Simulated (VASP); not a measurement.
# P (P6_3/mmc) in VASP: a series of runs

The runs below take P through single point, with PBEsol.

Program: VASP 6.6.1. These are calculated values, not measurements. Logs are shortened: lines on timing, memory, paths and dates and some standing lists are left out, and cuts for length are marked.

### 1 The cell of the first run

The structure is hexagonal, space group P6_3/mmc (No. 194). The conventional cell has a = 3.480 Å, b = 3.480 Å, c = 11.225 Å, α = 90.00°, β = 90.00°, γ = 120.00°. Within 4.5 Å of P (site symmetry -3m) lie 12 P at 3.45 to 3.48 Å. P (site symmetry -6m2) has 12 P at 3.45 to 3.48 Å within 4.5 Å.

This isn't the form of P at room conditions, which is orthorhombic.

### 2 Single point, PBEsol

INCAR reads:

```
ALGO     = Normal         # electronic algorithm
EDIFF    = 1E-6           # SCF threshold, eV
ENCUT    = 500            # plane-wave cutoff, eV
GGA      = PS             # functional
GGA_COMPAT= F            
ISIF     = 2              # what is computed and relaxed
ISMEAR   = 0              # smearing method
LASPH    = T              # aspherical terms in the spheres
LCHARG   = T              # write CHGCAR
LELF     = T              # ELF
LREAL    = F              # projectors in reciprocal space
LVHAR    = T            
LWAVE    = F              # write WAVECAR
NBANDS   = 18             # bands
NELM     = 120            # most SCF steps
PREC     = Accurate       # precision mode
SIGMA    = 0.1            # smearing width, eV
```

KPOINTS reads:

```
k-points
0
Gamma
  6 6 2
```

POSCAR reads:

```
P
1.0
    3.4804425005      0.0000000000      0.0000000000
   -1.7402212502      3.0141516218      0.0000000000
    0.0000000000      0.0000000000     11.2251140089
P
4
Direct
    0.0000000000      0.0000000000      0.0000000000
    0.0000000000      0.0000000000      0.5000000000
    0.3333333333      0.6666666667      0.7500000000
    0.6666666667      0.3333333333      0.2500000000
```

Potentials or basis: VASP PAW PBE potentials, release 64 (P).

Started as:

```bash
$ cat potpaw_PBE.64/P/POTCAR > POTCAR
$ mpirun -np 1 vasp_std > vasp.out
```

OUTCAR:

```text
EDIFF = 1E-6
   ENCUT = 500
   GGA = PS
   ISIF = 2
   ISMEAR = 0
   LASPH = T
   LREAL = F
   NELM = 120
   PREC = Accurate

 ion  position               nearest neighbor table
   1  0.000  0.000  0.000-
   2  0.000  0.000  0.500-
   3  0.333  0.667  0.750-
   4  0.667  0.333  0.250-

  LATTYP: Found a hexagonal cell.
 ALAT       =     3.4804425005
 C/A-ratio  =     3.2251973728

  Lattice vectors:

 A1 = (   3.4804425005,   0.0000000000,   0.0000000000)
 A2 = (  -1.7402212502,   3.0141516218,   0.0000000000)
 A3 = (   0.0000000000,   0.0000000000,  11.2251140089)

Analysis of symmetry for initial positions (statically):
=====================================================================
 Subroutine PRICEL returns:
 Original cell was already a primitive cell.

 Routine SETGRP: Setting up the symmetry group for a
 hexagonal supercell.

 Subroutine GETGRP returns: Found 24 space group operations
 (whereof 12 operations were pure point group operations)
 out of a pool of 24 trial point group operations.

The static configuration has the point symmetry D_3d.
 The point group associated with its full space group is D_6h.

Analysis of symmetry for dynamics (positions and initial velocities):
=====================================================================
 Subroutine PRICEL returns:
 Original cell was already a primitive cell.

 Routine SETGRP: Setting up the symmetry group for a
 hexagonal supercell.

 Subroutine GETGRP returns: Found 24 space group operations
 (whereof 12 operations were pure point group operations)
 out of a pool of 24 trial point group operations.

The dynamic configuration has the point symmetry D_3d.
 The point group associated with its full space group is D_6h.

 Subroutine INISYM returns: Found 24 space group operations
 (whereof 12 operations are pure point group operations),
 and found     1 'primitive' translations

----------------------------------------------------------------------------------------

                                     Primitive cell
[... 77 lines left out ...]
   ICHARG =      2    charge: 1-file 2-atom 10-const
   ISPIN  =      1    spin polarized calculation?
   LNONCOLLINEAR =      F non collinear calculations
   LSORBIT =      F    spin-orbit coupling
   LASPH  =      T    aspherical Exc in radial PAW
   ENCUT  =  500.0 eV  36.75 Ry    6.06 a.u.   6.35  6.35 20.47*2*pi/ulx,y,z
   NELM   =    120;   NELMIN=  2; NELMDL= -5     # of ELM steps
   EDIFF  = 0.1E-05   stopping-criterion for ELM
   LREAL  =      F    real-space projection
   EDIFFG = 0.1E-04   stopping-criterion for IOM
   NSW    =      0    number of steps for IOM
   IBRION =     -1    ionic relax: 0-MD 1-quasi-New 2-CG
   NFREE  =      0    steps in history (QN), initial steepest desc. (CG)
   ISIF   =      2    stress and relaxation
   ISYM   =      2    0-nonsym 1-usesym 2-fastsym
   POTIM  = 0.5000    time-step for ionic-motion
   TEBEG  =    0.0;   TEEND  =   0.0 temperature during run
   PSTRESS=    0.0 pullay stress
   NELECT =      20.0000    total number of electrons
   NUPDOWN=      -1.0000    fix difference up-down
   EMIN   =  10.00;   EMAX   =-10.00  energy-range for DOS
   EFERMI =   0.00;   METHOD = LEGACY
   ISMEAR =     0;   SIGMA  =   0.10  broadening in eV -4-tet -1-fermi 0-gaus
   EFERMI_NEDOS =   21; number of points for ismear=-14 and -15
   IALGO  =     38    algorithm
   IMIX   =      4    mixing-type and parameters
     AMIX     =   0.40;   BMIX     =  1.00
     AMIX_MAG =   1.60;   BMIX_MAG =  1.00
  volume/ion in A,a.u.               =      29.44       198.67
  Fermi-wavevector in a.u.,A,eV,Ry     =   0.906612  1.713248 11.183241  0.821945
  Thomas-Fermi vector in A             =   2.030320
   LORBIT       =      0    0 simple, 1 ext, 2 COOP (PROOUT), +10 PAW based schemes
   GGA     = PS    functional components
   LHFCALC =     F    Hartree Fock is set to
   AEXX    =    0.0000 exact exchange contribution
   IVDW    =     0    specifies the selected vdW correction
   LEPSILON=     F    determine dielectric tensor
   LRPA    =     F    only Hartree local field effects (RPA)
 non-spin polarized calculation
 Gauss-broadening in eV      SIGMA  =   0.10
  energy-cutoff  :      500.00
  volume of cell :      117.76
 maximum number of plane-waves:      3008
 NGX is ok and might be reduce to    28

 number of electron      19.9999999 magnetization

 Free energy of the ion-electron system (eV)
  ---------------------------------------------------
  ext. energy  EPLUGINS =         0.00000000
  ---------------------------------------------------
  free energy    TOTEN  =       -14.02651269 eV

  energy without entropy =      -14.01814748  energy(sigma->0) =      -14.02233008

 E-fermi :   1.9722     XC(G=0):  -8.6929

 val. band max:        1.9699179395   @ k =   0.1667   0.1667   0.0000
 cond. band min:       2.0875268602   @ k =   0.1667  -0.0000   0.0000
 fundamental gap:      0.1176089207
 Fermi energy:         1.9721600464

 k-point     1 :       0.0000    0.0000    0.0000
  band No.  band energies     occupation
      1      -9.0398      2.00000
      2      -8.2591      2.00000
      3      -8.1833      2.00000
      4      -6.9555      2.00000
      5      -1.5764      2.00000
      6       1.2099      2.00000
[... 271 lines left out ...]
      5      -0.6122      2.00000
      6      -0.6122      2.00000
[... 10 lines left out ...]
     17       8.3353      0.00000
     18       8.3353      0.00000

------------------------ aborting loop because EDIFF is reached ----------------------------------------

  FORCE on cell =-STRESS in cart. coord.  units (eV):
  Direction    XX          YY          ZZ          XY          YZ          ZX
  --------------------------------------------------------------------------------------
  -------------------------------------------------------------------------------------
  Total      -13.5301468    -13.5301468    -12.6958637     -0.0000000      0.0000000      0.0000000
  in kB     -184.0868521   -184.0868521   -172.7358631     -0.0000000      0.0000000      0.0000000
  external PRESSURE =    -180.3031891 kB  Pullay stress =       0.0000000 kB

 VOLUME and BASIS-vectors are now :
 -----------------------------------------------------------------------------
  energy-cutoff  :      500.00
  volume of cell :      117.76
      direct lattice vectors                 reciprocal lattice vectors
     3.480442501  0.000000000  0.000000000     0.287319788  0.165884157  0.000000000
    -1.740221250  3.014151622  0.000000000     0.000000000  0.331768313  0.000000000
     0.000000000  0.000000000 11.225114009     0.000000000  0.000000000  0.089085955

 POSITION                                       TOTAL-FORCE (eV/Angst)
 -----------------------------------------------------------------------------------
      0.00000      0.00000      0.00000         0.000000     -0.000000      0.000000
      0.00000      0.00000      5.61256         0.000000     -0.000000      0.000000
     -0.00000      2.00943      8.41884        -0.000000     -0.000000      0.000000
      1.74022      1.00472      2.80628         0.000000      0.000000     -0.000000
 -----------------------------------------------------------------------------------
    total drift:                               -0.000000      0.000000      0.000000

  FREE ENERGIE OF THE ION-ELECTRON SYSTEM (eV)
  ---------------------------------------------------
  free  energy   TOTEN  =       -14.0265126931 eV

  energy  without entropy=      -14.0181474768  energy(sigma->0) =      -14.02233008
```

It took 43 s on 1 thread of Intel Xeon 8481C, shared host; peak memory 0.22 GiB.

What came out:

```yaml
Free_energy: -14.0265 eV
Pressure: -18.0 GPa
Band_gap_on_the_k_mesh: zero (bands 10 and 11 overlap by 3.32 eV)
```

Levels at points of the mesh, in eV from the Fermi level:
```tsv
k point	band 8	band 9	band 10	band 11	band 12	band 13
(0.00, 0.00, 0.00)	1.67	1.67	1.98	1.98	2.05	2.05
(0.50, 0.00, 0.00)	-2.25	-0.88	-0.42	0.21	0.82	0.91
(0.00, 0.00, 0.50)	1.41	1.77	1.77	1.77	1.77	2.29
(0.50, 0.00, 0.50)	-2.71	-0.16	-0.16	0.38	0.38	0.80
```

Caveat: the cell stands under tension; the PAW data sets were made with another functional, which shifts forces and pressure a little.

### 3 Single point, PBEsol

This run uses another cell than the first one, of 29.66 Å³/atom.

INCAR reads:

```
PREC = Accurate
ENCUT = 500
EDIFF = 1E-6
ISMEAR = 0
SIGMA = 0.1
LREAL = F
LASPH = T
NELM = 120
ALGO = Normal
ISIF = 2
LWAVE = F
LCHARG = F
GGA = PS
NBANDS = 18
GGA_COMPAT = F
```

KPOINTS reads:

```
regular mesh
0
Gamma
  6 6 2
```

POSCAR reads:

```
P
1.0
    3.6913802302      0.0000000000      0.0000000000
   -1.8456901151      3.1968290543      0.0000000000
    0.0000000000      0.0000000000     10.0537591635
P
4
Direct
    0.0000000000      0.0000000000      0.2500000000
    0.0000000000      0.0000000000      0.7500000000
    0.3333333333      0.6666666667      0.7500000000
    0.6666666667      0.3333333333      0.2500000000
```

Potentials or basis: VASP PAW PBE potentials, release 64 (P).

Started as:

```bash
$ cat potpaw_PBE.64/P/POTCAR > POTCAR
$ mpirun -np 1 vasp_std > vasp.out
```

Run time: 49 s. Hardware: 1 thread of Intel Xeon (Emerald Rapids), shared host; peak memory 0.23 GiB.

The run converged. Its results:

- Free energy: -19.4466 eV
- Pressure: 3.6 GPa
- Band gap on the k mesh: zero (bands 10 and 11 overlap by 1.23 eV)

Stress tensor (GPa, compression positive):
```
 5.59  0.00  0.00
 0.00  5.59  0.00
 0.00  0.00 -0.24
```

Levels at points of the mesh, in eV from the Fermi level:
```tsv
k point	band 6	band 7	band 8	band 9	band 10	band 11	band 12	band 13	band 14	band 15
(0.00, 0.00, 0.00)	-4.99	-4.99	-4.92	-2.60	-2.59	0.59	0.59	0.60	0.60	2.16
(0.50, 0.00, 0.00)	-6.27	-3.05	-2.89	-1.78	-1.76	-1.06	-0.94	5.09	5.45	6.38
(0.00, 0.00, 0.50)	-4.99	-4.99	-4.99	-2.60	-2.60	0.59	0.59	0.59	0.59	3.23
(0.50, 0.00, 0.50)	-6.28	-2.97	-2.97	-1.77	-1.77	-1.02	-1.02	5.62	5.62	6.34
```

Caveat: the stress differs along the axes, from -0 to 6 GPa; the PAW data sets were made with another functional, which shifts forces and pressure a little; this functional lacks dispersion, which binds layers or chains, so the pressure and a relaxed spacing across them are unreliable.

### 4 Single point, PBEsol

This run uses another cell than the first one, of 14.09 Å³/atom.

Changes to INCAR since step 3:

```diff
@@ -11,4 +11,6 @@
 LWAVE = F
-LCHARG = F
+LCHARG = T
 GGA = PS
+LELF = T
+LVHAR = T
 NBANDS = 18
```

KPOINTS is that of step 3.

POSCAR reads:

```
P
1.0
    2.6692186781      0.0000000000      0.0000000000
   -1.3346093390      2.3116111835      0.0000000000
    0.0000000000      0.0000000000      9.1338717141
P
4
Direct
    0.0000000000      0.0000000000      0.0000000000
    0.0000000000      0.0000000000      0.5000000000
    0.3333333333      0.6666666667      0.7500000000
    0.6666666667      0.3333333333      0.2500000000
```

Potentials or basis: VASP PAW PBE potentials, release 64 (P).

Started as:

```bash
$ cat potpaw_PBE.64/P/POTCAR > POTCAR
$ mpirun -np 1 vasp_std > vasp.out
```

OUTCAR:

```text
PREC = Accurate
   ENCUT = 500
   EDIFF = 1E-6
   ISMEAR = 0
   LREAL = F
   LASPH = T
   NELM = 120
   ISIF = 2
   GGA = PS

 ion  position               nearest neighbor table
   1  0.000  0.000  0.000-   3 2.75   4 2.75   3 2.75   4 2.75   4 2.75   3 2.75
   2  0.000  0.000  0.500-   3 2.75   4 2.75   3 2.75   4 2.75   4 2.75   3 2.75
   3  0.333  0.667  0.750-   1 2.75   2 2.75   1 2.75   2 2.75   1 2.75   2 2.75
   4  0.667  0.333  0.250-   1 2.75   2 2.75   1 2.75   2 2.75   1 2.75   2 2.75

[... 484 lines left out ...]
  Direction    XX          YY          ZZ          XY          YZ          ZX
  --------------------------------------------------------------------------------------
  -------------------------------------------------------------------------------------
  Total        0.0239176      0.0239176      0.0824847      0.0000000      0.0000000      0.0000000
  in kB        0.6799460      0.6799460      2.3449315      0.0000000      0.0000000      0.0000000
  external PRESSURE =       1.2349412 kB  Pullay stress =       0.0000000 kB

 VOLUME and BASIS-vectors are now :
 -----------------------------------------------------------------------------
  energy-cutoff  :      500.00
  volume of cell :       56.36
      direct lattice vectors                 reciprocal lattice vectors
     2.669218678  0.000000000  0.000000000     0.374641467  0.216299352  0.000000000
    -1.334609339  2.311611184  0.000000000     0.000000000  0.432598703  0.000000000
     0.000000000  0.000000000  9.133871714     0.000000000  0.000000000  0.109482597

 POSITION                                       TOTAL-FORCE (eV/Angst)
 -----------------------------------------------------------------------------------
      0.00000      0.00000      0.00000        -0.000000      0.000000     -0.000000
      0.00000      0.00000      4.56694        -0.000000      0.000000     -0.000000
     -0.00000      1.54107      6.85040        -0.000000      0.000000      0.000000
      1.33461      0.77054      2.28347         0.000000     -0.000000      0.000000
 -----------------------------------------------------------------------------------
    total drift:                                0.000000     -0.000000      0.000000

  FREE ENERGIE OF THE ION-ELECTRON SYSTEM (eV)
  ---------------------------------------------------
  free  energy   TOTEN  =       -20.5385856936 eV

  energy  without entropy=      -20.5334803096  energy(sigma->0) =      -20.53603300
```

OSZICAR:

```text
N       E                     dE             d eps       ncg     rms          rms(c)
DAV:   1     0.465739633129E+02    0.46574E+02   -0.84870E+03   504   0.935E+02
DAV:   2    -0.179368871783E+02   -0.64511E+02   -0.61950E+02   668   0.151E+02
DAV:   3    -0.205675171509E+02   -0.26306E+01   -0.26026E+01   674   0.279E+01
DAV:   4    -0.205857331071E+02   -0.18216E-01   -0.18185E-01   600   0.287E+00
DAV:   5    -0.205858742175E+02   -0.14111E-03   -0.14110E-03   646   0.237E-01    0.859E+00
DAV:   6    -0.205522052047E+02    0.33669E-01   -0.20956E-02   580   0.677E-01    0.499E+00
DAV:   7    -0.205386626494E+02    0.13543E-01   -0.35723E-02   558   0.879E-01    0.230E-01
DAV:   8    -0.205385996130E+02    0.63036E-04   -0.10338E-03   588   0.180E-01    0.726E-02
DAV:   9    -0.205385862953E+02    0.13318E-04   -0.11727E-04   638   0.545E-02    0.187E-02
DAV:  10    -0.205385856936E+02    0.60178E-06   -0.77216E-06   570   0.147E-02
   1 F= -.20538586E+02 E0= -.20536033E+02  d E =-.510538E-02
```

stdout:

```text
POSCAR found type information on POSCAR P
 POSCAR found :  1 types and       4 ions
 scaLAPACK will be used
 -----------------------------------------------------------------------------
|                                                                             |
|                                                                             |
|     You enforced a specific xc type in the INCAR file but a different       |
|     I HOPE YOU KNOW WHAT YOU ARE DOING!                                     |
|                                                                             |
 -----------------------------------------------------------------------------

 LDA part: xc-table for (Slater+PW92), standard interpolation
 POSCAR, INCAR and KPOINTS ok, starting setup
 FFT: planning ... GRIDC
 FFT: planning ... GRID_SOFT
 FFT: planning ... GRID
 WAVECAR not read
 entering main loop
```

It took 11 s on 1 thread of Intel Xeon (Emerald Rapids), shared host; peak memory 0.16 GiB.

Results:

| Item | Value |
| --- | --- |
| Free energy | -20.5386 eV |
| Pressure | 0.1 GPa |
| Band gap on the k mesh | zero (bands 10 and 11 overlap by 10.19 eV) |

Stress tensor (GPa, compression positive):
```
0.07 0.00 0.00
0.00 0.07 0.00
0.00 0.00 0.23
```

Levels at points of the mesh, in eV from the Fermi level:
```csv
k point,band 8,band 9,band 10,band 11,band 12,band 13
"(0.00, 0.00, 0.00)",5.68,5.68,6.33,6.35,6.35,6.52
"(0.50, 0.00, 0.00)",-4.48,-2.65,-1.71,1.30,2.46,2.65
"(0.00, 0.00, 0.50)",3.08,5.89,5.89,5.89,5.89,7.09
"(0.50, 0.00, 0.50)",-6.09,-0.52,-0.52,1.07,1.07,1.65
```

Caveat: the k points lie up to 0.45 Å⁻¹ apart, too coarse for converged energies and pressures of a metal; the PAW data sets were made with another functional, which shifts forces and pressure a little.

### 5 Summary

| cell | gap on the mesh (eV) | pressure (GPa) |
| --- | --- | --- |
| a = 3.480, b = 3.480, c = 11.225 Å, angles 90.0, 90.0, 120.0°, 4 atoms, atomic positions A | none | -18.0 |
| a = 3.691, b = 3.691, c = 10.054 Å, angles 90.0, 90.0, 120.0°, 4 atoms, atomic positions B | none | 3.6 |
| a = 2.669, b = 2.669, c = 9.134 Å, angles 90.0, 90.0, 120.0°, 4 atoms, atomic positions A | none | 0.1 |

Alike in all rows: task single point; level PBEsol; potentials or basis VASP PAW PBE potentials, release 64 (P); no spin polarisation; k mesh 6 × 6 × 2; cutoff (eV) 500; smearing gaussian 0.1 eV.

Caveats: some runs use coarse meshes; the PAW data sets were made with another functional, which shifts forces and pressure a little; the cell stands under tension (at least some runs); the stress differs along the axes, from -0 to 6 GPa (at least some runs); this functional lacks dispersion, which binds layers or chains, so the pressure and a relaxed spacing across them are unreliable (at least some runs).

Total energies depend on the potentials used, so only differences within one code and one set of settings carry meaning.

The gap in the log of VASP goes by the Fermi energy; the results here count the filled bands.